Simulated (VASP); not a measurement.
**Fe: relaxation of cell and atoms with RPBE**

Fe:

```xyz
2
Lattice="2.5538 0.0000 0.0000 -1.2769 2.2116 0.0000 0.0000 0.0000 4.1703" Properties=species:S:1:pos:R:3 pbc="T T T"
Fe    0.0000    1.4744    1.0426
Fe    1.2769    0.7372    3.1277
```

```
Program                : VASP 6.6.1
Task                   : relaxation of cell and atoms
Functional             : RPBE
Potentials or basis    : VASP PAW PBE potentials, release 64 (Fe)
Cutoff                 : 600 eV
k mesh                 : 14 × 14 × 8
Occupations            : fermi-dirac, width 0.1 eV
Spin                   : no spin polarisation
Dipole correction      : no
Further INCAR settings : ALGO = Normal; EDIFF = 1e-06; IBRION = 2; EDIFFG = -0.01; NSW = 80; ISIF = 3
```

```yaml
Relaxed_volume: 10.41 Å³/atom
Relaxed_cell: a = 2.477 Å, b = 2.477 Å, c = 3.916 Å, α = 90.00°, β = 90.00°, γ = 120.00°
Space_group_after_relaxing_to_0.05_Å: P6_3/mmc (No. 194)
Energy_gained_by_relaxing: 126.6 meV/atom
Ionic_steps: 9
Pressure_after_relaxing: 0.1 GPa
Band_gap_on_the_k_mesh: zero (band 8 reaches 7.68 eV, above the bottom of band 9 at 5.90 eV)
```

The path:
| step | energy change (eV) | largest force (eV/Å) | pressure (GPa) | volume (Å³) |
| --- | --- | --- | --- | --- |
| 1 | 0.0000 | 0.0000 | -24.43 | 23.55 |
| 2 | 0.1868 | 0.0000 | 56.27 | 17.94 |
| 3 | -0.2485 | 0.0000 | -0.56 | 20.86 |
| 4 | -0.2488 | 0.0000 | 0.38 | 20.79 |
| 5 | -0.2488 | 0.0000 | 1.05 | 20.74 |
| 6 | -0.2528 | 0.0000 | 0.53 | 20.77 |
| 7 | -0.2530 | 0.0000 | 0.67 | 20.77 |
| 8 | -0.2529 | 0.0000 | -0.81 | 20.88 |
| 9 | -0.2531 | 0.0000 | 0.07 | 20.82 |

Final structure:
```
Fe
1.0
     2.47731    0.00000    0.00000
    -1.23865    2.14541    0.00000
     0.00000    0.00000    3.91645
Fe
2
Cartesian
  0.0000 1.4303 0.9791
  1.2387 0.7151 2.9373
```

Levels at points of the mesh, in eV from the Fermi level:
```
           k point  band 6  band 7  band 8  band 9  band 10  band 11
(0.00, 0.00, 0.00)   -1.14   -1.14   -0.81   -0.81     0.53     0.69
(0.50, 0.00, 0.00)   -1.47   -1.02    0.79    1.01     1.04     2.61
(0.00, 0.00, 0.50)   -1.70   -1.70   -1.70    0.31     0.31     0.31
(0.50, 0.00, 0.50)   -0.62    0.11    0.11    0.93     0.93     2.43
```

It took 94 s on 1 thread of Intel(R) Xeon(R) Platinum 8488C (Sapphire Rapids), on a shared host, peak memory 0.18 GiB.

Caveat: the PAW data sets were made with another functional, which shifts forces and pressure a little; the run has no spin polarisation. Spin polarisation is off, so any magnetic state and its effect on volume and gap are missing.
